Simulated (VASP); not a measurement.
# NaH (Fm-3m) in VASP: settings compared, part 2 of 2

VASP 6.6.1. The steps go on from the part before.

## 4. Electric field gradients, LDA, non-collinear spin, zero start, spin-orbit coupling

Input file INCAR:

```
SYSTEM = NaH
  ALGO = Normal
  EDIFF = 1E-8
  ENCUT = 400
  GGA = CA
  GGA_COMPAT = .False.
  ISIF = 2
  ISMEAR = -1
  LASPH = .True.
  LCHARG = .False.
  LEFG = .True.
  LNONCOLLINEAR = .True.
  LORBIT = 11
  LORBMOM = .True.
  LREAL = .False.
  LSORBIT = .True.
  LWAVE = .False.
  MAGMOM = 0 0 0 0 0 0
  NBANDS = 20
  NELM = 200
  PREC = Accurate
  SIGMA = 0.03
```

Input file KPOINTS:

```
k-points
0
Gamma
  9 9 9
  0 0 0
```

Input file POSCAR:

```
NaH
1.0
    0.0000000000      2.4721089453      2.4721089453
    2.4721089453      0.0000000000      2.4721089453
    2.4721089453      2.4721089453      0.0000000000
Na H
1 1
Direct
    0.0000000000      0.0000000000      0.0000000000
    0.5000000000      0.5000000000      0.5000000000
```

Potentials or basis: VASP PAW LDA potentials, release 64 (Na_pv, H).

Started as:

```console
cat potpaw_LDA.64/Na_pv/POTCAR potpaw_LDA.64/H/POTCAR > POTCAR
mpirun -np 1 vasp_ncl > vasp.out
```

OUTCAR:

```text
SYSTEM = NaH
   EDIFF = 1E-8
   ENCUT = 400
   GGA = CA
   ISIF = 2
   ISMEAR = -1
   LASPH = .True.
   LNONCOLLINEAR = .True.
   LORBIT = 11
   LREAL = .False.
   LSORBIT = .True.
   NELM = 200
   PREC = Accurate

 ion  position               nearest neighbor table
   1  0.000  0.000  0.000-
   2  0.500  0.500  0.500-

  LATTYP: Found a face centered cubic cell.
 ALAT       =     4.9442178906

  Lattice vectors:

 A1 = (   0.0000000000,   2.4721089453,   2.4721089453)
 A2 = (   2.4721089453,   0.0000000000,   2.4721089453)
 A3 = (   2.4721089453,   2.4721089453,   0.0000000000)

Analysis of symmetry for initial positions (statically):
=====================================================================
 Subroutine PRICEL returns:
 Original cell was already a primitive cell.

 Routine SETGRP: Setting up the symmetry group for a
 face centered cubic supercell.

 Subroutine GETGRP returns: Found 48 space group operations
 (whereof 48 operations were pure point group operations)
 out of a pool of 48 trial point group operations.

The static configuration has the point symmetry O_h .

Analysis of symmetry for dynamics (positions and initial velocities):
=====================================================================
 Subroutine PRICEL returns:
 Original cell was already a primitive cell.

 Routine SETGRP: Setting up the symmetry group for a
 face centered cubic supercell.

 Subroutine GETGRP returns: Found 48 space group operations
 (whereof 48 operations were pure point group operations)
 out of a pool of 48 trial point group operations.

The dynamic configuration has the point symmetry O_h .

Analysis of structural, dynamic, and magnetic symmetry:
=====================================================================
 Subroutine PRICEL returns:
 Original cell was already a primitive cell.

 Routine SETGRP: Setting up the symmetry group for a
 face centered cubic supercell.

 Subroutine GETGRP returns: Found 48 space group operations
 (whereof 48 operations were pure point group operations)
 out of a pool of 48 trial point group operations.

The overall configuration has the point symmetry O_h .

 Subroutine INISYM returns: Found 48 space group operations
 (whereof 48 operations are pure point group operations),
 and found     1 'primitive' translations

----------------------------------------------------------------------------------------

                                     Primitive cell

  volume of cell :      30.2157

  direct lattice vectors                    reciprocal lattice vectors
     0.000000000  2.472108945  2.472108945    -0.202256458  0.202256458  0.202256458
     2.472108945  0.000000000  2.472108945     0.202256458 -0.202256458  0.202256458
     2.472108945  2.472108945  0.000000000     0.202256458  0.202256458 -0.202256458

  length of vectors
     3.496089998  3.496089998  3.496089998     0.350318462  0.350318462  0.350318462

  position of ions in fractional coordinates (direct lattice)
     0.000000000  0.000000000  0.000000000
     0.500000000  0.500000000  0.500000000

  ion indices of the primitive-cell ions
   primitive index   ion index
                 1           1
[... 712 lines left out ...]
  free  energy   TOTEN  =        -5.3557058491 eV

  energy  without entropy=       -5.3557058491  energy(sigma->0) =       -5.35570585

 Electric field gradients (V/A^2)
---------------------------------------------------------------------
 ion       V_xx      V_yy      V_zz      V_xy      V_xz      V_yz
---------------------------------------------------------------------
   1      -0.000    -0.000     0.000    -0.003    -0.003    -0.003
   2      -0.000     0.000     0.000    -0.000    -0.000    -0.000
---------------------------------------------------------------------

 Electric field gradients after diagonalization (V/A^2)
 (convention: |V_zz| > |V_xx| > |V_yy|)
----------------------------------------------------------------------
 ion       V_xx      V_yy      V_zz     asymmetry (V_yy - V_xx)/ V_zz
----------------------------------------------------------------------
   1       0.003     0.003    -0.005       0.000
   2       0.000     0.000    -0.000       0.000
----------------------------------------------------------------------

           NMR quadrupolar parameters

 Cq : quadrupolar parameter    Cq=e*Q*V_zz/h
 eta: asymmetry parameters     (V_yy - V_xx)/ V_zz
 Q  : nuclear electric quadrupole moment in mb (millibarn)
----------------------------------------------------------------------
 ion       Cq(MHz)       eta       Q (mb)
----------------------------------------------------------------------
   1      -0.000       0.000       1.000
   2      -0.000       0.000       1.000
----------------------------------------------------------------------

 orbital moment (x)

 # of ion     p       tot
 --------------------------------
  1         0.000   0.000
  2         0.000   0.000
 --------------------------------
            0.000   0.000

 orbital moment (y)

 # of ion     p       tot
 --------------------------------
  1         0.000   0.000
  2         0.000   0.000
 --------------------------------
            0.000   0.000

 orbital moment (z)

 # of ion     p       tot
 --------------------------------
  1         0.000   0.000
  2        -0.000  -0.000
 --------------------------------
           -0.000  -0.000

 Spin-Orbit-Coupling matrix elements

 Ion:    1  E_soc:     -0.0007303
 l=   1
     0.0000000    -0.0001217    -0.0001217
    -0.0001217     0.0000000    -0.0001217
    -0.0001217    -0.0001217     0.0000000
 l=   2
     0.0000000     0.0000000     0.0000000     0.0000000     0.0000000
     0.0000000     0.0000000     0.0000000     0.0000000     0.0000000
     0.0000000     0.0000000     0.0000000     0.0000000     0.0000000
     0.0000000     0.0000000     0.0000000     0.0000000     0.0000000
     0.0000000     0.0000000     0.0000000     0.0000000     0.0000000
 l=   3
     0.0000000     0.0000000     0.0000000     0.0000000     0.0000000     0.0000000     0.0000000
     0.0000000     0.0000000     0.0000000     0.0000000     0.0000000     0.0000000     0.0000000
     0.0000000     0.0000000     0.0000000     0.0000000     0.0000000     0.0000000     0.0000000
     0.0000000     0.0000000     0.0000000     0.0000000     0.0000000     0.0000000     0.0000000
     0.0000000     0.0000000     0.0000000     0.0000000     0.0000000     0.0000000     0.0000000
     0.0000000     0.0000000     0.0000000     0.0000000     0.0000000     0.0000000     0.0000000
     0.0000000     0.0000000     0.0000000     0.0000000     0.0000000     0.0000000     0.0000000

 Ion:    2  E_soc:      0.0000000
 l=   1
     0.0000000     0.0000000     0.0000000
     0.0000000     0.0000000     0.0000000
     0.0000000     0.0000000     0.0000000
 l=   2
     0.0000000     0.0000000     0.0000000     0.0000000     0.0000000
     0.0000000     0.0000000     0.0000000     0.0000000     0.0000000
     0.0000000     0.0000000     0.0000000     0.0000000     0.0000000
     0.0000000     0.0000000     0.0000000     0.0000000     0.0000000
     0.0000000     0.0000000     0.0000000     0.0000000     0.0000000
 l=   3
     0.0000000     0.0000000     0.0000000     0.0000000     0.0000000     0.0000000     0.0000000
     0.0000000     0.0000000     0.0000000     0.0000000     0.0000000     0.0000000     0.0000000
     0.0000000     0.0000000     0.0000000     0.0000000     0.0000000     0.0000000     0.0000000
     0.0000000     0.0000000     0.0000000     0.0000000     0.0000000     0.0000000     0.0000000
     0.0000000     0.0000000     0.0000000     0.0000000     0.0000000     0.0000000     0.0000000
     0.0000000     0.0000000     0.0000000     0.0000000     0.0000000     0.0000000     0.0000000
     0.0000000     0.0000000     0.0000000     0.0000000     0.0000000     0.0000000     0.0000000

 total charge

# of ion       s       p       d       tot
------------------------------------------
    1        0.060   5.982   0.000   6.042
    2        0.483   0.000   0.000   0.484
--------------------------------------------------
tot          0.543   5.983   0.000   6.526

 magnetization (x)

# of ion       s       p       d       tot
------------------------------------------
    1        0.000   0.000   0.000   0.000
    2       -0.000   0.000   0.000  -0.000
--------------------------------------------------
tot         -0.000   0.000   0.000  -0.000

 magnetization (y)

# of ion       s       p       d       tot
------------------------------------------
    1       -0.000  -0.000   0.000  -0.000
    2        0.000   0.000   0.000   0.000
--------------------------------------------------
tot         -0.000  -0.000   0.000  -0.000

 magnetization (z)

# of ion       s       p       d       tot
------------------------------------------
    1        0.000   0.000   0.000   0.000
    2       -0.000   0.000   0.000  -0.000
--------------------------------------------------
tot          0.000   0.000   0.000   0.000
```

stdout:

```text
POSCAR found type information on POSCAR NaH
 POSCAR found :  2 types and       2 ions
 scaLAPACK will be used
 LDA part: xc-table for (Slater(with rela. corr.)+CA(PZ))
 , standard interpolation
 POSCAR, INCAR and KPOINTS ok, starting setup
 FFT: planning ... GRIDC
 FFT: planning ... GRID_SOFT
 FFT: planning ... GRID
 WAVECAR not read
 entering main loop
ion   1

ion   2
```

Wall time 20 s (1 thread of Intel Xeon Platinum 8259CL at 2.50GHz (Skylake/Cascade Lake), shared host); peak memory 0.17 GiB.

Results:

- Free energy: -5.3557 eV
- Pressure: -3.7 GPa
- Net moment: 0.00 μB per cell
- Largest electric field gradient by atom: under 0.05 V/Å² on every atom
- Valence electrons inside the program's atomic spheres: Na 6.04; H 0.48

Moments on the atoms (μB; x, y, z):
```
Na  0.00 0.00 0.00
H   0.00 0.00 0.00
```

Caveat: the cell stands under tension.

## 5. Overview

```csv
level,potentials or basis,spin,cutoff (eV),gap on the mesh (eV),pressure (GPa)
LDA,"VASP PAW LDA potentials, release 64 (Na_pv, H)",off,400,3.60,-3.7
r2SCAN,"VASP PAW PBE potentials, release 64 (Na_pv, H)",off,440,4.53,-2.3
LDA,"VASP PAW LDA potentials, release 64 (Na_pv, H)","non-collinear, zero start, SOC",400,-,-3.7
```

Alike in all rows: task electric field gradients; cell as given; k mesh 9 × 9 × 9; smearing fermi-dirac 0.03 eV.

Caveats: the cell stands under tension (at least some runs); an odd mesh through Γ misses points on the zone boundary, where band edges can lie (at least some runs); the PAW data sets were made with another functional, which shifts forces and pressure a little (at least some runs).

Total energies depend on the potentials used, so only differences within one code and one set of settings carry meaning.
